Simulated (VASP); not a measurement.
## WSe2: single point with PBEsol

The system is WSe2, a slab with vacuum.

```
CELL_PARAMETERS angstrom
3.27090 0.00000 0.00000
-1.63545 2.83268 0.00000
0.00000 0.00000 29.18475
ATOMIC_POSITIONS crystal
W 0.66336 0.32673 0.00057
W 0.33003 0.66006 0.77403
W 0.33003 0.66006 0.22710
Se 0.33333 0.66667 0.05737
Se 0.66667 0.33333 0.83084
Se 0.66667 0.33333 0.28383
Se 0.33333 0.66667 0.94263
Se 0.66667 0.33333 0.71617
Se 0.66667 0.33333 0.16916
```

This cell differs from its parent crystal: all W atoms moved +0.025 Å, as atom 1 towards its neighbour atom 4 (Se) at 2.524 Å.

| Quantity | Value |
| --- | --- |
| Program | VASP 6.6.1 |
| Task | single point |
| Functional | PBEsol |
| Potentials or basis | VASP PAW PBE potentials, release 64 (W_sv, Se) |
| Cutoff | 520 eV |
| k mesh | 12 × 12 × 1 |
| Occupations | gaussian, width 0.05 eV |
| Spin | no spin polarisation |
| Dipole correction | no |
| Further INCAR settings | ALGO = Normal; EDIFF = 1e-06; NBANDS = 49 |

```json
{
 "Largest force": "0.607 eV/Å",
 "Band gap on the k mesh": "1.24 eV (least direct gap 1.59 eV)"
}
```

Forces on the atoms (eV/Å):
```
W    0.000  0.356 -0.489
W    0.000  0.354 -0.493
W    0.000  0.354 -0.491
Se   0.000 -0.185  0.314
Se   0.000 -0.183  0.315
Se   0.000 -0.184  0.318
Se   0.000 -0.171  0.175
Se   0.000 -0.171  0.178
Se   0.000 -0.170  0.174
```

Levels at points of the mesh, in eV from the valence-band top:
| k point | band 36 | band 37 | band 38 | band 39 | band 40 | band 41 | band 42 | band 43 |
| --- | --- | --- | --- | --- | --- | --- | --- | --- |
| (0.00, 0.00, 0.00) | -1.21 | -0.79 | -0.29 | 0.00 | 2.79 | 2.80 | 2.84 | 2.95 |
| (0.50, 0.00, 0.00) | -1.16 | -1.05 | -0.97 | -0.90 | 2.35 | 2.38 | 2.41 | 2.57 |
| (0.00, 0.50, 0.00) | -1.11 | -1.07 | -1.00 | -0.92 | 2.36 | 2.38 | 2.42 | 2.57 |

Wall time 19 min on 1 thread of Intel Xeon 8481C, on a shared host, peak memory 0.63 GiB.

Caveat: the cell differs from its parent crystal (all W atoms moved +0.025 Å, as atom 1 towards its neighbour atom 4 (Se) at 2.524 Å); there is no dipole correction, which matters where the two faces differ; the PAW data sets were made with another functional, which shifts forces and pressure a little; spin-orbit coupling is left out, which moves the levels of the heavy elements.
